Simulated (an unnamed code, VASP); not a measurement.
# Al2Cu in VASP and in the unnamed code

Contents of INCAR:

```
PREC = Accurate ; ENCUT = 520
EDIFF = 1E-7 ; ISMEAR = 0
SIGMA = 0.15 ; LREAL = F
LASPH = T ; NELM = 100
ALGO = Fast ; ISIF = 2
LWAVE = F ; LCHARG = F
GGA = CA ; NBANDS = 16
```

File KPOINTS:

```
regular mesh
0
Gamma
  10 10 14
```

POSCAR

```
Al2Cu
1.0
    4.0422638858      0.0000000000      0.0000000000
    0.0000000000      4.0422638858      0.0000000000
    0.0000000000      0.0000000000      2.8966000000
Al Cu
2 1
Direct
    0.5000000000      0.0000000000      0.5000000000
    0.0000000000      0.5000000000      0.5000000000
    0.0000000000      0.0000000000      0.0000000000
```

Input for the unnamed code:

```yaml
crystal:
  lattice:
    - [4.0422638858, 0.0, 0.0]
    - [0.0, 4.0422638858, 0.0]
    - [0.0, 0.0, 2.8966]
  atoms:
    - { symbol: Al, position: [0.5, 0.0, 0.5] }
    - { symbol: Al, position: [0.0, 0.5, 0.5] }
    - { symbol: Cu, position: [0.0, 0.0, 0.0] }
basis:
  ecutwfc: 520.0
kpoints:
  mp_grid: { grid: [10, 10, 14] }
hamiltonian:
  xc: lda
  pseudopotentials: { kind: paw, paw: { folder: soft_1 } }
scf:
  occupations: { method: gaussian, width: 0.15 }
output:
  forces: true
  stress: true
  eigenvalues: true
```

Alike in both runs: task single point; functional LDA; k mesh 10 × 10 × 14; occupations gaussian, width 0.15 eV; no spin polarisation.

```csv
,VASP,unnamed code
version,VASP 6.6.1,unnamed code
potentials or method,"VASP PAW LDA potentials, release 64 (Al, Cu), cutoff 520 eV","scalar-relativistic, plane waves, PAW"
valence electrons in the cell,17,25
```

```tsv
	VASP	unnamed code	unnamed code less VASP
gap on the k mesh at the Fermi level (eV)	none	none	-
pressure (GPa)	-2.2	-2.6	-0.39
traceless stress, the component that is largest in VASP (GPa)	-1.91	-1.94	-0.029
```

LDA's correlation is that of Perdew and Zunger in VASP and of Perdew and Wang (1992) in the unnamed code. A gap of «none» marks a metal or a gap that the smearing closes. VASP's potentials hold 17 valence electrons a cell and the unnamed code's 25, so a difference there can come from the potentials and not from the codes.

Time and hardware:

|  | VASP | unnamed code |
| --- | --- | --- |
| wall time | not given | 10 s |
| run on | 1 core | 2 threads |
| processor | Intel Xeon Platinum 8259CL (Skylake/Cascade Lake) | Arm Neoverse N1 |
| launch command | `mpirun -np 1 vasp_std > vasp.out` | `dft run input.yaml --threads 2 --pin off --max-ram 4096MiB --backend cpu --events-out ev --progress --plain --runs-dir out` |

Each run was timed once on a shared host, so it is rough. A time includes anything else that the run computed. The unnamed code was a development build. These times show the scale of the cost.
